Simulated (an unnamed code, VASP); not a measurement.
## WS2: VASP beside the unnamed code

Contents of INCAR:

```
SYSTEM = WS2
ALGO = Normal ; EDIFF = 1E-6
ENCUT = 500 ; GGA = PS
GGA_COMPAT = .FALSE. ; ISIF = 2
ISMEAR = 0 ; ISPIN = 2
LASPH = .TRUE. ; LCHARG = .FALSE.
LMAXMIX = 4 ; LORBIT = 11
LREAL = .FALSE. ; LWAVE = .FALSE.
MAGMOM = 2 -2 0 0 0 0 ; NBANDS = 39
NELM = 200 ; PREC = Accurate
SIGMA = 0.05
```

File KPOINTS:

```
k-points
0
G
  8 8 2
  0 0 0
```

File POSCAR:

```
WS2
1.0
    3.1799994900      0.0000000000      0.0000000000
   -1.5899997400      2.7539603400      0.0000000000
    0.0000000000      0.0000000000     12.4999993200
W S
2 4
Direct
    0.3333333333      0.6666666667      0.2500000000
    0.6666666667      0.3333333333      0.7500000000
    0.3333333333      0.6666666667      0.6200000000
    0.6666666667      0.3333333333      0.1200000000
    0.3333333333      0.6666666667      0.8800000000
    0.6666666667      0.3333333333      0.3800000000
```

Input for the unnamed code:

```yaml
crystal:
  lattice:
    - [3.17999949, 0.0, 0.0]
    - [-1.58999974, 2.75396034, 0.0]
    - [0.0, 0.0, 12.49999932]
  atoms:
    - { symbol: W, position: [0.3333333333, 0.6666666667, 0.25], spin: 2.0 }
    - { symbol: W, position: [0.6666666667, 0.3333333333, 0.75], spin: -2.0 }
    - { symbol: S, position: [0.3333333333, 0.6666666667, 0.62] }
    - { symbol: S, position: [0.6666666667, 0.3333333333, 0.12] }
    - { symbol: S, position: [0.3333333333, 0.6666666667, 0.88] }
    - { symbol: S, position: [0.6666666667, 0.3333333333, 0.38] }
basis:
  ecutwfc: 420
  ecutrho_ratio: 4
kpoints:
  mp_grid: { grid: [8, 8, 2] }
hamiltonian:
  xc: pbesol
scf:
  occupations: { method: gaussian, width: 0.05 }
  lower_state_search: "off"
  max_iter: 150
output:
  forces: true
  stress: true
  eigenvalues: true
  populations: true
  hubbard: { sites: [{ site: 0, l: d }, { site: 1, l: d }] }
  write_density: true
  write_potential: true
  elf: true
  volumetric_format: npy
magnetization:
  spin_polarized: true
```

Alike in both runs: task single point; functional PBEsol; k mesh 8 × 8 × 2; occupations gaussian, width 0.05 eV; collinear spin.

|  | VASP | unnamed code |
| --- | --- | --- |
| version | VASP 6.6.1 | unnamed code |
| potentials or method | VASP PAW PBE potentials, release 64 (W_sv, S) | scalar-relativistic, plane waves, PAW |
| plane-wave cutoff (eV) | 500 | 420 |
| valence electrons in the cell | 52 | 52 |

|  | VASP | unnamed code | unnamed code less VASP |
| --- | --- | --- | --- |
| gap on the k mesh at the Fermi level (eV) | 1.13 | 1.11 | -0.016 |
| least direct gap on the mesh (eV) | 2.22 | 2.22 | -0.003 |
| pressure (GPa) | -8.6 | -8.6 | -0.08 |
| traceless stress, the component that is largest in VASP (GPa) | -2.98 | -3.01 | -0.024 |
| rms of the force components (eV/Å) | 0.605 | 0.614 | +0.0085 |
| net moment per atom (μB) | 0.00 | 0.00 | 0.000 |

VASP's potentials were made for PBE, not for PBEsol. Atom by atom the forces differ by 0.009 eV/Å (rms over components). The unnamed code's warnings: seeded moment not kept.

Spin-orbit coupling is off throughout.

Run times:

- unnamed code: 9.3 s of wall time on 4 threads of an Intel Xeon at 2.7 GHz, started by `dft run input.yaml --threads 4 --pin off --max-ram 6144MiB --backend cpu --events-out ev --progress --plain --runs-dir out`.

Each time is that of a single run on a shared host, so it is rough. A time includes anything else that the run computed. The unnamed code was a development build.
